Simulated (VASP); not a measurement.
# Br (Cmce) in VASP: single point with r2SCAN

Aim: the single point of Br with r2SCAN.

All numbers are computed with VASP 6.6.1; they aren't measurements. Logs are shortened: lines on timing, memory, paths and dates and some standing lists are left out, and cuts for length are marked.

### 1 The cell of the first run

It takes space group Cmce (No. 64, orthorhombic). The conventional cell has a = 7.101 Å, b = 4.255 Å, c = 8.753 Å, α = 90.00°, β = 90.00°, γ = 90.00°. Br (site symmetry m) has 3 Br at 2.35 to 3.17 Å within 3.2 Å.

### 2 Single point, r2SCAN

Input file POSCAR:

```
Br
1.0
    3.5507362396     -2.1273208917      0.0000000000
    3.5507362396      2.1273208917      0.0000000000
    0.0000000000      0.0000000000      8.7532956643
Br
4
Direct
    0.1400194092      0.8599805908      0.1158355048
    0.6400194092      0.3599805908      0.3841644952
    0.8599805908      0.1400194092      0.8841644952
    0.3599805908      0.6400194092      0.6158355048
```

Input file INCAR.step1:

```
PREC = Accurate ; ENCUT = 520
ISMEAR = 0 ; SIGMA = 0.02
LREAL = False ; LASPH = True
NELM = 60 ; NBANDS = 22
GGA = PE ; ALGO = Normal
EDIFF = 1E-4 ; LWAVE = True
LCHARG = False
```

Input file INCAR.step2:

```
PREC = Accurate ; ENCUT = 520
EDIFF = 1E-6 ; ISMEAR = 0
SIGMA = 0.02 ; LREAL = False
LASPH = True ; NELM = 60
ALGO = Normal ; ISIF = 2
LWAVE = False ; LCHARG = False
METAGGA = R2SCAN ; LMIXTAU = True
NBANDS = 22 ; ISTART = 1
```

Input file KPOINTS:

```
Automatic mesh
0
Gamma
  8 8 4
```

Potentials or basis: VASP PAW PBE potentials, release 64 (Br).

Started as:

```
$ cat potpaw_PBE.64/Br/POTCAR > POTCAR
$ cp INCAR.step1 INCAR
$ mpirun -np 1 vasp_std > vasp.out
$ cp INCAR.step2 INCAR
$ mpirun -np 1 vasp_std > vasp.out
```

OUTCAR:

```text
PREC = Accurate
   ENCUT = 520
   EDIFF = 1E-6
   ISMEAR = 0
   LREAL = False
   LASPH = True
   NELM = 60
   ISIF = 2
   METAGGA = R2SCAN
   ISTART = 1

 ion  position               nearest neighbor table
   1  0.140  0.860  0.116-   3 2.35
   2  0.640  0.360  0.384-   4 2.35
   3  0.860  0.140  0.884-   1 2.35
   4  0.360  0.640  0.616-   2 2.35

  LATTYP: Found a base centered orthorhombic cell.
 ALAT       =     4.2546417834
 B/A-ratio  =     1.6691117233
 C/A-ratio  =     2.0573519723

  Lattice vectors:

 A1 = (  -3.5507362396,  -2.1273208917,   0.0000000000)
 A2 = (   3.5507362396,  -2.1273208917,   0.0000000000)
 A3 = (   0.0000000000,   0.0000000000,   8.7532956643)

Analysis of symmetry for initial positions (statically):
=====================================================================
 Subroutine PRICEL returns:
 Original cell was already a primitive cell.

 Routine SETGRP: Setting up the symmetry group for a
 base centered orthorhombic supercell.

 Subroutine GETGRP returns: Found  8 space group operations
 (whereof  4 operations were pure point group operations)
 out of a pool of  8 trial point group operations.

The static configuration has the point symmetry C_2h.
 The point group associated with its full space group is D_2h.

Analysis of symmetry for dynamics (positions and initial velocities):
=====================================================================
 Subroutine PRICEL returns:
 Original cell was already a primitive cell.

 Routine SETGRP: Setting up the symmetry group for a
 base centered orthorhombic supercell.

 Subroutine GETGRP returns: Found  8 space group operations
 (whereof  4 operations were pure point group operations)
 out of a pool of  8 trial point group operations.

The dynamic configuration has the point symmetry C_2h.
 The point group associated with its full space group is D_2h.

 Subroutine INISYM returns: Found  8 space group operations
 (whereof  4 operations are pure point group operations),
 and found     1 'primitive' translations

----------------------------------------------------------------------------------------

                                     Primitive cell

  volume of cell :     132.2370

  direct lattice vectors                    reciprocal lattice vectors
     3.550736240 -2.127320892  0.000000000     0.140815866 -0.235037413  0.000000000
     3.550736240  2.127320892  0.000000000     0.140815866  0.235037413  0.000000000
     0.000000000  0.000000000  8.753295664     0.000000000  0.000000000  0.114242685

  length of vectors
     4.139229641  4.139229641  8.753295664     0.273992142  0.273992142  0.114242685

  position of ions in fractional coordinates (direct lattice)
     0.140019409  0.859980591  0.115835505
     0.640019409  0.359980591  0.384164495
     0.859980591  0.140019409  0.884164495
     0.359980591  0.640019409  0.615835505

  ion indices of the primitive-cell ions
   primitive index   ion index
                 1           1
                 2           2
                 3           3
                 4           4

----------------------------------------------------------------------------------------

 KPOINTS: Automatic mesh

Automatic generation of k-mesh.
 Grid dimensions read from file:
 generate k-points for:    8    8    4

 Generating k-lattice:

  Cartesian coordinates                     Fractional coordinates (reciprocal lattice)
     0.017601983 -0.029379677  0.000000000     0.125000000  0.000000000  0.000000000
     0.017601983  0.029379677  0.000000000     0.000000000  0.125000000  0.000000000
     0.000000000  0.000000000  0.028560671     0.000000000  0.000000000  0.250000000

  Length of vectors
     0.034249018  0.034249018  0.028560671

  Shift w.r.t. Gamma in fractional coordinates (k-lattice)
     0.000000000  0.000000000  0.000000000

 Subroutine IBZKPT returns following result:
 ===========================================

 Found     63 irreducible k-points:

 Following reciprocal coordinates:
            Coordinates               Weight
  0.000000  0.000000  0.000000      1.000000
  0.125000  0.000000  0.000000      4.000000
  0.250000  0.000000  0.000000      4.000000
  0.375000  0.000000  0.000000      4.000000
  0.500000  0.000000  0.000000      2.000000
  0.125000  0.125000  0.000000      2.000000
[... 16 lines left out ...]
  0.125000  0.000000  0.250000      8.000000
  0.250000  0.000000  0.250000      8.000000
 [... further k-points ...]
   k-points           NKPTS =     63   k-points in BZ     NKDIM =     63   number of bands    NBANDS=     22
   number of dos      NEDOS =    301   number of ions     NIONS =      4
   total plane-waves  NPLWV =  71680
   dimension x,y,z NGX =    32 NGY =   32 NGZ =   70
   dimension x,y,z NGXF=    64 NGYF=   64 NGZF=  140
   ions per type =               4
   NGX,Y,Z   is equivalent  to a cutoff of  12.85, 12.85, 13.29 a.u.
   NGXF,Y,Z  is equivalent  to a cutoff of  25.70, 25.70, 26.59 a.u.
 SYSTEM =  unknown system
   PREC   = accura    normal or accurate (medium, high low for compatibility)
   ISTART =      1    job   : 0-new  1-cont  2-samecut
   ICHARG =      0    charge: 1-file 2-atom 10-const
   ISPIN  =      1    spin polarized calculation?
   LNONCOLLINEAR =      F non collinear calculations
   LSORBIT =      F    spin-orbit coupling
   LASPH  =      T    aspherical Exc in radial PAW
   ENCUT  =  520.0 eV  38.22 Ry    6.18 a.u.   7.70  7.70 16.28*2*pi/ulx,y,z
   NELM   =     60;   NELMIN=  2; NELMDL=  0     # of ELM steps
   EDIFF  = 0.1E-05   stopping-criterion for ELM
   LREAL  =      F    real-space projection
   EDIFFG = 0.1E-04   stopping-criterion for IOM
   NSW    =      0    number of steps for IOM
   IBRION =     -1    ionic relax: 0-MD 1-quasi-New 2-CG
   NFREE  =      0    steps in history (QN), initial steepest desc. (CG)
   ISIF   =      2    stress and relaxation
   ISYM   =      2    0-nonsym 1-usesym 2-fastsym
   POTIM  = 0.5000    time-step for ionic-motion
   TEBEG  =    0.0;   TEEND  =   0.0 temperature during run
   PSTRESS=    0.0 pullay stress
   NELECT =      28.0000    total number of electrons
   NUPDOWN=      -1.0000    fix difference up-down
   EMIN   =  10.00;   EMAX   =-10.00  energy-range for DOS
   EFERMI =   0.00;   METHOD = LEGACY
   ISMEAR =     0;   SIGMA  =   0.02  broadening in eV -4-tet -1-fermi 0-gaus
   EFERMI_NEDOS =   21; number of points for ismear=-14 and -15
   IALGO  =     38    algorithm
   IMIX   =      4    mixing-type and parameters
     AMIX     =   0.40;   BMIX     =  1.00
     AMIX_MAG =   1.60;   BMIX_MAG =  1.00
  volume/ion in A,a.u.               =      33.06       223.09
  Fermi-wavevector in a.u.,A,eV,Ry     =   0.975760  1.843920 12.954220  0.952108
  Thomas-Fermi vector in A             =   2.106325
   LORBIT       =      0    0 simple, 1 ext, 2 COOP (PROOUT), +10 PAW based schemes
   METAGGA = R2SCAN    functional components
   LHFCALC =     F    Hartree Fock is set to
   AEXX    =    0.0000 exact exchange contribution
   IVDW    =     0    specifies the selected vdW correction
   LEPSILON=     F    determine dielectric tensor
   LRPA    =     F    only Hartree local field effects (RPA)
 non-spin polarized calculation
 Gauss-broadening in eV      SIGMA  =   0.02
  energy-cutoff  :      520.00
  volume of cell :      132.24
 maximum number of plane-waves:      3584
   NGX = 15   NGY = 15   NGZ = 33

 number of electron      28.0000001 magnetization

 Free energy of the ion-electron system (eV)
  ---------------------------------------------------
  ext. energy  EPLUGINS =         0.00000000
  ---------------------------------------------------
  free energy    TOTEN  =       -53.02954472 eV

  energy without entropy =      -53.02954472  energy(sigma->0) =      -53.02954472

 E-fermi :  -0.3038     XC(G=0):  -8.4105

 val. band max:       -0.4619653070   @ k =   0.0000   0.0000   0.0000
 cond. band min:       1.2189999889   @ k =   0.0000   0.0000   0.0000
 fundamental gap:      1.6809652959
 Fermi energy:        -0.3038374642

 k-point     1 :       0.0000    0.0000    0.0000
  band No.  band energies     occupation
      1     -16.9306      2.00000
      2     -16.4152      2.00000
      3     -14.4226      2.00000
      4     -13.3936      2.00000
      5      -5.6920      2.00000
      6      -4.2414      2.00000
[... 14 lines left out ...]
     21       9.7362      0.00000
     22      10.1263      0.00000

 k-point     2 :       0.1250    0.0000    0.0000
  band No.  band energies     occupation
      1     -16.8844      2.00000
      2     -16.4031      2.00000
      3     -14.3849      2.00000
      4     -13.4380      2.00000
      5      -5.6859      2.00000
      6      -4.3756      2.00000
[... 14 lines left out ...]
     21       9.4228      0.00000
     22       9.7705      0.00000

 k-point     3 :       0.2500    0.0000    0.0000
  band No.  band energies     occupation
      1     -16.7607      2.00000
      2     -16.3823      2.00000
      3     -14.2795      2.00000
      4     -13.5629      2.00000
      5      -5.6849      2.00000
      6      -4.7656      2.00000
[... 14 lines left out ...]
     21       9.2617      0.00000
     22       9.7330      0.00000
[... 476 lines left out ...]
 k-point    23 :       0.1250    0.0000    0.2500
  band No.  band energies     occupation
      1     -16.8287      2.00000
      2     -16.4944      2.00000
      3     -14.2312      2.00000
      4     -13.5685      2.00000
      5      -5.5270      2.00000
      6      -4.6318      2.00000
[... 14 lines left out ...]
     21       9.3747      0.00000
     22       9.6152      0.00000

 k-point    24 :       0.2500    0.0000    0.2500
  band No.  band energies     occupation
      1     -16.7147      2.00000
      2     -16.4501      2.00000
      3     -14.1654      2.00000
      4     -13.6620      2.00000
      5      -5.5594      2.00000
      6      -4.8864      2.00000
[... 14 lines left out ...]
     21       9.3582      0.00000
     22       9.4383      0.00000

 [... further k-points ...]

------------------------ aborting loop because EDIFF is reached ----------------------------------------

  FORCE on cell =-STRESS in cart. coord.  units (eV):
  Direction    XX          YY          ZZ          XY          YZ          ZX
  --------------------------------------------------------------------------------------
  -------------------------------------------------------------------------------------
  Total       -0.0025023     -0.0367353     -0.0387656      0.0000000      0.0000000      0.0000000
  in kB       -0.0303175     -0.4450829     -0.4696823      0.0000000      0.0000000      0.0000000
  external PRESSURE =      -0.3150276 kB  Pullay stress =       0.0000000 kB

 VOLUME and BASIS-vectors are now :
 -----------------------------------------------------------------------------
  energy-cutoff  :      520.00
  volume of cell :      132.24
      direct lattice vectors                 reciprocal lattice vectors
     3.550736240 -2.127320892  0.000000000     0.140815866 -0.235037413  0.000000000
     3.550736240  2.127320892  0.000000000     0.140815866  0.235037413  0.000000000
     0.000000000  0.000000000  8.753295664     0.000000000  0.000000000  0.114242685

 POSITION                                       TOTAL-FORCE (eV/Angst)
 -----------------------------------------------------------------------------------
      3.55074      1.53159      1.01394         0.000000      0.002866     -0.001963
      3.55074     -0.59573      3.36271         0.000000      0.002866      0.001963
      3.55074     -1.53159      7.73935         0.000000     -0.002866      0.001963
      3.55074      0.59573      5.39059         0.000000     -0.002866     -0.001963
 -----------------------------------------------------------------------------------
    total drift:                               -0.000000      0.000000      0.000000

  FREE ENERGIE OF THE ION-ELECTRON SYSTEM (eV)
  ---------------------------------------------------
  free  energy   TOTEN  =       -53.0295447221 eV

  energy  without entropy=      -53.0295447221  energy(sigma->0) =      -53.02954472
```

Wall time 16 min (1 thread of Intel Xeon 8259CL, shared host); peak memory 0.35 GiB.

Results:

- Free energy: -53.0295 eV
- Pressure: 0.0 GPa
- Largest force: 0.003 eV/Å
- Band gap on the k mesh: 1.68 eV

Forces in eV/Å, atoms in the order of the input:
```
Br   0.000  0.003 -0.002
Br   0.000  0.003  0.002
Br   0.000 -0.003  0.002
Br   0.000 -0.003 -0.002
```

Levels at points of the mesh, in eV from the valence-band top:
| k point | band 12 | band 13 | band 14 | band 15 | band 16 | band 17 |
| --- | --- | --- | --- | --- | --- | --- |
| (0.00, 0.00, 0.00) | -0.48 | -0.35 | 0.00 | 1.68 | 2.68 | 6.45 |
| (0.50, 0.00, 0.00) | -1.22 | -0.54 | -0.54 | 2.66 | 2.66 | 7.46 |
| (0.50, 0.50, 0.00) | -1.38 | -0.57 | -0.23 | 1.70 | 2.49 | 7.59 |
| (0.00, 0.00, 0.50) | -1.04 | -0.16 | -0.16 | 2.07 | 2.07 | 7.03 |
| (0.50, 0.00, 0.50) | -0.74 | -0.09 | -0.09 | 2.14 | 2.14 | 7.81 |
| (0.50, 0.50, 0.50) | -1.15 | -0.89 | -0.89 | 2.00 | 2.00 | 8.54 |

Caveat: the PAW data sets were made with another functional, which shifts forces and pressure a little. A k mesh can miss the band edges.
